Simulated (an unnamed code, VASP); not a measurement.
**Two plane-wave programs on Li2O**

```
Li O
1.0
     0.00000    2.31291    2.31291
     2.31291    0.00000    2.31291
     2.31291    2.31291    0.00000
Li O
2 1
Direct
  0.23850 0.25000 0.25000
  0.73850 0.75000 0.75000
  0.00998 0.00000 0.00000
```

Change from the starting cell: mode 5 frozen in at -0.027 Å and mode 6 at -0.027 Å (largest displacements).

Alike in both runs: task single point; functional PBE; k mesh 8 × 8 × 8; occupations gaussian, width 0.05 eV; no spin polarisation.

```csv
,VASP,unnamed code
version,VASP 6.6.1,unnamed code
potentials or method,"VASP PAW PBE potentials, release 64 (Li_sv, O), cutoff 750 eV","scalar-relativistic, plane waves, PAW"
valence electrons in the cell,12,12
```

|  | VASP | unnamed code | unnamed code less VASP |
| --- | --- | --- | --- |
| gap on the k mesh at the Fermi level (eV) | 4.96 | 4.97 | +0.013 |
| least direct gap on the mesh (eV) | 5.23 | 5.23 | 0.000 |
| pressure (GPa) | -0.1 | 0.2 | +0.32 |
| traceless stress, the component that is largest in VASP (GPa) | 0.27 | 0.25 | -0.014 |
| rms of the force components (eV/Å) | 0.147 | 0.142 | -0.0049 |

Atom by atom the forces differ by 0.005 eV/Å (rms over components).

Cost of the runs:

- unnamed code: 2.2 s of wall time on 1 thread of an Arm Neoverse V2, started by `dft run input.yaml --threads 1 --pin off --max-ram 2048MiB --backend cpu --events-out ev --progress --plain --runs-dir out`.

Each time is that of a single run on a host shared with other jobs, which can slow it. A run may also have computed things that aren't shown. The unnamed code was a development build. These times show the scale of the cost.
